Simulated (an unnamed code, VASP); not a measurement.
Given: the input of a run of the unnamed code on SiO2.

The input input.yaml:

```yaml
crystal:
  lattice:
    - [-4.47204052, 4.47204052, 2.61177035]
    - [4.47204052, -4.47204052, 2.61177035]
    - [4.47204052, 4.47204052, -2.61177035]
  atoms:
    - { symbol: Si, position: [0.82311142, 0.82311142, 0.64622284] }
    - { symbol: Si, position: [0.17688858, 0.82311142, 0.0] }
    - { symbol: Si, position: [0.82311142, 0.17688858, 0.0] }
    - { symbol: Si, position: [0.17688858, 0.17688858, 0.35377716] }
    - { symbol: O, position: [0.0, 0.79145134, 0.79145134] }
    - { symbol: O, position: [0.20854866, 0.0, 0.20854866] }
    - { symbol: O, position: [0.79145134, 0.0, 0.79145134] }
    - { symbol: O, position: [0.0, 0.20854866, 0.20854866] }
    - { symbol: O, position: [0.0, 0.0, 0.5] }
    - { symbol: O, position: [0.5, 0.0, 0.0] }
    - { symbol: O, position: [0.0, 0.5, 0.0] }
    - { symbol: O, position: [0.5, 0.5, 0.5] }
hamiltonian:
  xc: pbe
  pseudopotentials: { kind: paw }
kpoints:
  mp_grid: { grid: [8, 8, 8] }
scf:
  occupations: { method: fermi_dirac, width: 0.05 }
output:
  forces: true
  stress: true
  eigenvalues: true
```

Potentials or basis: unnamed-code PAW.

Command:

```sh
$ dft run input.yaml --threads 4 --pin off --max-ram 11264MiB --backend cpu --events-out ev --progress --plain --runs-dir out
```

**Question.** Translate it to VASP 6.6.1. Potentials there: VASP PAW PBE potentials, release 64 (Si, O).

**Answer.** As run (the cutoff follows the program's own potentials):

File INCAR:

```
SYSTEM = SiO2
PREC = Accurate
ENCUT = 600
EDIFF = 1E-6
ISMEAR = -1
SIGMA = 0.05
LREAL = .False.
LASPH = .True.
NELM = 120
ALGO = Normal
ISIF = 2
LWAVE = .False.
LCHARG = .False.
GGA = PE
NBANDS = 44
GGA_COMPAT = .False.
```

File KPOINTS:

```
regular mesh
0
Gamma
  8 8 8
  0 0 0
```

POSCAR

```
SiO2
1.0
   -4.4720405200      4.4720405200      2.6117703500
    4.4720405200     -4.4720405200      2.6117703500
    4.4720405200      4.4720405200     -2.6117703500
Si O
4 8
Direct
    0.8231114200      0.8231114200      0.6462228400
    0.1768885800      0.8231114200      0.0000000000
    0.8231114200      0.1768885800      0.0000000000
    0.1768885800      0.1768885800      0.3537771600
    0.0000000000      0.7914513400      0.7914513400
    0.2085486600      0.0000000000      0.2085486600
    0.7914513400      0.0000000000      0.7914513400
    0.0000000000      0.2085486600      0.2085486600
    0.0000000000      0.0000000000      0.5000000000
    0.5000000000      0.0000000000      0.0000000000
    0.0000000000      0.5000000000      0.0000000000
    0.5000000000      0.5000000000      0.5000000000
```

Potentials or basis: VASP PAW PBE potentials, release 64 (Si, O).

Command:

```sh
$ cat potpaw_PBE.64/Si/POTCAR potpaw_PBE.64/O/POTCAR > POTCAR
$ mpirun -np 1 vasp_std > vasp.out
```

Both were run:

|  | VASP | unnamed code | unnamed code less VASP |
| --- | --- | --- | --- |
| gap on the k mesh at the Fermi level (eV) | 5.46 | 5.46 | +0.001 |
| least direct gap on the mesh (eV) | 5.46 | 5.46 | +0.001 |
| pressure (GPa) | 3.5 | 3.7 | +0.15 |
| traceless stress, the component that is largest in VASP (GPa) | 0.13 | 0.15 | +0.016 |
| rms of the force components (eV/Å) | 0.068 | 0.074 | +0.0060 |

Atom by atom the forces differ by 0.011 eV/Å (rms over components). The functional is the same, so the differences come from potentials, cutoffs and numerics.

Time and hardware:

- unnamed code: 7.4 s of wall time on 4 threads of an Arm Neoverse V1, started by `dft run input.yaml --threads 4 --pin off --max-ram 11264MiB --backend cpu --events-out ev --progress --plain --runs-dir out`.

Each run was timed once on a shared host, so it is rough. A run may also have computed things that aren't shown. The unnamed code was a development build. These times show the scale of the cost.
